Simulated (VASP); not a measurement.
The system is MgCdTeS.

```
Mg Cd Te S
1.0
     4.72388    0.00000    0.00000
    -2.36194    4.09100    0.00000
     0.00000    0.00000    5.50069
Mg Cd Te S
1 1 1 1
Direct
  0.33333 0.66667 0.00460
  0.00000 0.00000 0.45805
  0.66667 0.33333 0.56130
  0.00000 0.00000 0.10525
```

The cell was built from a structure type or drawn by symmetry, and may not be a known phase.

* Program: VASP 6.6.1
* Task: relaxation of cell and atoms
* Functional: PBE
* Potentials or basis: VASP PAW PBE potentials, release 64 (Mg, Cd, Te, S)
* Cutoff: 600 eV
* k mesh: 6 × 6 × 4
* Occupations: gaussian, width 0.1 eV
* Spin: no spin polarisation

At the start: pressure 12.9 GPa; volume 26.58 Å³/atom.

Where does the relaxation end?

Over 29 steps the energy falls by 966.5 meV/atom and the volume is 26.86 Å³/atom (+1.1 %); space group P3m1 (No. 156, to 0.1 Å) before and after.

Step by step:
| step | energy change (eV) | largest force (eV/Å) | pressure (GPa) | volume (Å³) |
| --- | --- | --- | --- | --- |
| 1 | 0.0000 | 13.3323 | 12.89 | 106.30 |
| 2 | -2.6926 | 0.2576 | -2.27 | 138.48 |
| 3 | -2.6934 | 0.2522 | -2.27 | 138.27 |
| 4 | -2.6960 | 0.2367 | -2.30 | 137.65 |
| 5 | -2.8239 | 0.5469 | -2.54 | 122.14 |
| 6 | -2.8476 | 0.6368 | -1.16 | 114.27 |
| 7 | -2.8538 | 0.6252 | -2.30 | 119.31 |
| 8 | -2.8703 | 0.5969 | -1.90 | 116.79 |
| 9 | -2.9853 | 0.8213 | 0.42 | 112.00 |
| 10 | -3.0012 | 0.9560 | 1.81 | 109.68 |
| 11 | -3.1119 | 1.1155 | 1.69 | 110.68 |
| 12 | -3.4417 | 1.1778 | 0.93 | 113.32 |
| 13 | -3.4437 | 0.9791 | -1.51 | 117.06 |
| 14 | -3.6199 | 0.7206 | -0.28 | 115.04 |
| 15 | -3.6264 | 0.7620 | -0.50 | 115.38 |
| 16 | -3.7121 | 0.5634 | -0.89 | 113.91 |
| 17 | -3.7257 | 0.5472 | -0.94 | 113.11 |
| 18 | -3.7585 | 0.5814 | 1.39 | 107.49 |
| 19 | -3.7615 | 0.5705 | 0.82 | 108.70 |
| 20 | -3.8125 | 0.3772 | 0.53 | 108.94 |
| 21 | -3.8348 | 0.4260 | 0.22 | 109.22 |
| 22 | -3.8494 | 0.1979 | -0.65 | 110.36 |
| 23 | -3.8503 | 0.1294 | -0.91 | 110.72 |
| 24 | -3.8603 | 0.0657 | -0.56 | 109.33 |
| 25 | -3.8653 | 0.0940 | -0.07 | 107.63 |
| 26 | -3.8653 | 0.0972 | -0.04 | 107.52 |
| 27 | -3.8659 | 0.0483 | 0.02 | 107.40 |
| 28 | -3.8660 | 0.0406 | 0.06 | 107.32 |
| 29 | -3.8662 | 0.0228 | 0.00 | 107.46 |

Final structure:
```
Mg Cd Te S
1.0
     4.21173    0.00000    0.00000
    -2.10586    3.64746    0.00000
     0.00000    0.00000    6.99486
Mg Cd Te S
1 1 1 1
Direct
  0.33333 0.66667 0.96216
  0.00000 0.00000 0.43818
  0.66667 0.33333 0.64929
  0.00000 0.00000 0.07957
```

Caveat: a cell axis changed by over 15 % at a fixed basis, so the end point is rough.

Cost: the PBE cell relaxation behind this (4 atoms in its input) needed 32 min on one MPI rank of Intel Xeon 8259CL. Launch command: `mpirun -np 1 vasp_std > vasp.out`. The host was shared, so the time is rough.
